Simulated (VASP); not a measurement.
# C in VASP: notebook

Aim: see how the results for C move with the level of theory and the settings. Levels: PBE+D3(BJ), LDA, PBE. Tasks: single point.

Everything below comes from runs of VASP 6.6.1. Logs are shortened: lines on timing, memory, paths and dates and some standing lists are left out, and cuts for length are marked.

**1. The cell of the first run**

The cell holds a slab with vacuum, 2 atoms: a = 2.467 Å, b = 2.467 Å, c = 20.000 Å, α = 90.00°, β = 90.00°, γ = 60.00°.

**2. Single point, PBE+D3(BJ)**

Contents of INCAR:

```
SYSTEM = C
PREC = Accurate ; ENCUT = 520
EDIFF = 1E-6 ; ISMEAR = 0
SIGMA = 0.05 ; LREAL = .False.
LASPH = .True. ; NELM = 120
ALGO = Normal ; ISIF = 2
LWAVE = .False. ; LCHARG = .False.
LDIPOL = .True. ; IDIPOL = 3
DIPOL = 0.5 0.5 0.500 ; GGA = PE
IVDW = 12 ; NBANDS = 11
GGA_COMPAT = .False. ; NELMDL = -8
```

Contents of KPOINTS:

```
Automatic mesh
0
Gamma
  15 15 1
  0 0 0
```

Contents of POSCAR:

```
C
1.0
    2.4665238350      0.0000000000      0.0000000000
    1.2332619170      2.1360723000      0.0000000000
    0.0000000000      0.0000000000     20.0000001260
C
2
Direct
    0.0000000000      0.0000000000      0.4999999984
    0.6666666667      0.6666666667      0.5000000016
```

Potentials or basis: VASP PAW PBE potentials, release 64 (C).

Run with:

```console
cat potpaw_PBE.64/C/POTCAR > POTCAR
mpirun -np 1 vasp_std > vasp.out
```

OUTCAR:

```text
SYSTEM = C
   PREC = Accurate
   ENCUT = 520
   EDIFF = 1E-6
   ISMEAR = 0
   LREAL = .False.
   LASPH = .True.
   NELM = 120
   ISIF = 2
   GGA = PE
   IVDW = 12
   NELMDL = -8
 IVDW          = 12

 ion  position               nearest neighbor table
   1  0.000  0.000  0.500-   2 1.42   2 1.42   2 1.42
   2  0.667  0.667  0.500-   1 1.42   1 1.42   1 1.42

  LATTYP: Found a hexagonal cell.
 ALAT       =     2.4665238346
 C/A-ratio  =     8.1085776854

  Lattice vectors:

 A1 = (  -1.2332619170,  -2.1360723000,   0.0000000000)
 A2 = (   2.4665238350,   0.0000000000,   0.0000000000)
 A3 = (   0.0000000000,   0.0000000000,  20.0000001260)

Analysis of symmetry for initial positions (statically):
=====================================================================
 Subroutine PRICEL returns:
 Original cell was already a primitive cell.

 Routine SETGRP: Setting up the symmetry group for a
 hexagonal supercell.

 Subroutine GETGRP returns: Found 24 space group operations
 (whereof 12 operations were pure point group operations)
 out of a pool of 24 trial point group operations.

The static configuration has the point symmetry D_3h.
 The point group associated with its full space group is D_6h.

Analysis of symmetry for dynamics (positions and initial velocities):
=====================================================================
 Subroutine PRICEL returns:
 Original cell was already a primitive cell.

 Routine SETGRP: Setting up the symmetry group for a
 hexagonal supercell.

 Subroutine GETGRP returns: Found 24 space group operations
 (whereof 12 operations were pure point group operations)
 out of a pool of 24 trial point group operations.

The dynamic configuration has the point symmetry D_3h.
 The point group associated with its full space group is D_6h.

 Subroutine INISYM returns: Found 24 space group operations
 (whereof 12 operations are pure point group operations),
 and found     1 'primitive' translations

----------------------------------------------------------------------------------------

                                     Primitive cell

  volume of cell :     105.3735

  direct lattice vectors                    reciprocal lattice vectors
     2.466523835  0.000000000  0.000000000     0.405428882 -0.234074474  0.000000000
     1.233261917  2.136072300  0.000000000     0.000000000  0.468148948  0.000000000
     0.000000000  0.000000000 20.000000126     0.000000000  0.000000000  0.050000000

  length of vectors
     2.466523835  2.466523835 20.000000126     0.468148948  0.468148948  0.050000000
[... 97 lines left out ...]
   EFERMI_NEDOS =   21; number of points for ismear=-14 and -15
   IALGO  =     38    algorithm
   IMIX   =      4    mixing-type and parameters
     AMIX     =   0.40;   BMIX     =  1.00
     AMIX_MAG =   1.60;   BMIX_MAG =  1.00
  volume/ion in A,a.u.               =      52.69       355.55
  Fermi-wavevector in a.u.,A,eV,Ry     =   0.693204  1.309966  6.538032  0.480532
  Thomas-Fermi vector in A             =   1.775352
   LORBIT       =      0    0 simple, 1 ext, 2 COOP (PROOUT), +10 PAW based schemes
   GGA     = PE    functional components
   LHFCALC =     F    Hartree Fock is set to
   AEXX    =    0.0000 exact exchange contribution
   IVDW    =    12    specifies the selected vdW correction
   LEPSILON=     F    determine dielectric tensor
   LRPA    =     F    only Hartree local field effects (RPA)
 non-spin polarized calculation
 Gauss-broadening in eV      SIGMA  =   0.05
  energy-cutoff  :      520.00
  volume of cell :      105.37
 maximum number of plane-waves:      2880
   NGX =  9   NGY =  9   NGZ = 75

 dipolmoment           0.000000      0.000000      0.000000 electrons x Angstroem

 number of electron       7.9999997 magnetization

 dipolmoment           0.000000      0.000000     -0.000000 electrons x Angstroem

 Free energy of the ion-electron system (eV)
  ---------------------------------------------------
  ext. energy  EPLUGINS =         0.00000000
  ---------------------------------------------------
  free energy    TOTEN  =       -18.44855482 eV

  energy without entropy =      -18.44805331  energy(sigma->0) =      -18.44830407

 E-fermi :  -2.7449     XC(G=0):  -2.1673

 val. band max:       -2.7449129733   @ k =  -0.3333   0.3333   0.0000
 cond. band min:      -2.7449126414   @ k =  -0.3333   0.3333   0.0000
 fundamental gap:      0.0000003319
 Fermi energy:        -2.7449128074

 k-point     1 :       0.0000    0.0000    0.0000
  band No.  band energies     occupation
      1     -22.2622      2.00000
      2     -10.3577      2.00000
      3      -5.7913      2.00000
      4      -5.7913      2.00000
      5       0.5182      0.00000
      6       1.3140      0.00000
      7       1.6625      0.00000
      8       2.5897      0.00000
      9       3.0252      0.00000
     10       5.3268      0.00000
     11       5.5562      0.00000
[... 309 lines left out ...]
 k-point    24 :      -0.4000    0.2000    0.0000
  band No.  band energies     occupation
      1     -16.4171      2.00000
      2     -15.4258      2.00000
      3     -11.5881      2.00000
      4      -4.2454      2.00000
      5      -1.4471      0.00000
      6       8.0541      0.00000
      7       8.5779      0.00000
      8       9.1555      0.00000
      9       9.3840      0.00000
     10      10.3892      0.00000
     11      10.8406      0.00000

 [... further k-points ...]

------------------------ aborting loop because EDIFF is reached ----------------------------------------

 vacuum level on the upper side and lower side of the slab       (xc-potential included)        -0.126        -0.126

 Edisp (eV)   -0.17720

 E8    (eV) :    -0.0554

  FORCE on cell =-STRESS in cart. coord.  units (eV):
  Direction    XX          YY          ZZ          XY          YZ          ZX
  --------------------------------------------------------------------------------------
  -------------------------------------------------------------------------------------
  Total       0.03426     0.03426    -0.01133    -0.00000     0.00000     0.00000
  in kB       0.52088     0.52088    -0.17225    -0.00000     0.00000     0.00000
  external pressure =        0.29 kB  Pullay stress =        0.00 kB

 VOLUME and BASIS-vectors are now :
 -----------------------------------------------------------------------------
  energy-cutoff  :      520.00
  volume of cell :      105.37
      direct lattice vectors                 reciprocal lattice vectors
     2.466523835  0.000000000  0.000000000     0.405428882 -0.234074474  0.000000000
     1.233261917  2.136072300  0.000000000     0.000000000  0.468148948  0.000000000
     0.000000000  0.000000000 20.000000126     0.000000000  0.000000000  0.050000000

 POSITION                                       TOTAL-FORCE (eV/Angst)
 -----------------------------------------------------------------------------------
      0.00000      0.00000     10.00000        -0.000000      0.000000      0.000000
      2.46652      1.42405     10.00000         0.000000      0.000000      0.000000
 -----------------------------------------------------------------------------------
    total drift:                               -0.000000     -0.000000     -0.000029

  FREE ENERGIE OF THE ION-ELECTRON SYSTEM (eV)
  ---------------------------------------------------
  free  energy   TOTEN  =       -18.6257566849 eV

  energy  without entropy=      -18.6252551831  energy(sigma->0) =      -18.62550593

 vacuum level on the upper side and lower side of the slab         1.425         1.425
```

It took 33 s on 1 thread of Intel Xeon (Emerald Rapids), shared host; peak memory 0.21 GiB.

Results:

```
Free energy                : -18.6258 eV
Band gap on the k mesh     : zero (filled and empty bands touch)
Dispersion energy per atom : -0.089 eV
```

(Continued in part 2 of 2.)
